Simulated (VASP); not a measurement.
Here is a VASP 6.6.1 calculation.

INCAR

```
PREC = Accurate
ENCUT = 600
EDIFF = 1E-6
ISMEAR = 0
SIGMA = 0.1
LREAL = F
LASPH = T
NELM = 120
ALGO = Normal
ISIF = 2
LWAVE = F
LCHARG = F
GGA = CA
NBANDS = 37
GGA_COMPAT = F
```

Contents of KPOINTS:

```
regular mesh
0
Gamma
  8 8 8
```

File POSCAR:

```
Ag2O
1.0
    4.8119826442      0.0000000000      0.0000000000
    0.0000000000      4.8119826442      0.0000000000
    0.0000000000      0.0000000000      4.8119826442
Ag O
4 2
Direct
    0.2500000000      0.2500000000      0.2500000000
    0.2500000000      0.7500000000      0.7500000000
    0.7500000000      0.7500000000      0.2500000000
    0.7500000000      0.2500000000      0.7500000000
    0.0000000000      0.0000000000      0.0000000000
    0.5000000000      0.5000000000      0.5000000000
```

Potentials or basis: VASP PAW LDA potentials, release 64 (Ag, O).

The run is started by

```console
$ cat potpaw_LDA.64/Ag/POTCAR potpaw_LDA.64/O/POTCAR > POTCAR
$ mpirun -np 1 vasp_std > vasp.out
```

Problem. Estimate the pressure.

Solution. -8.6 GPa.

Problem. What does it give for the band gap on the k mesh?

Solution. Zero (filled and empty bands touch).

Caveat: the cell stands under tension; semilocal functionals underestimate gaps, and a narrow one can read as zero.

The LDA single point behind this (6 atoms in its input) took 3.3 min (wall time) on one MPI rank of virtual AMD Turin. The host was shared, so the time is rough.
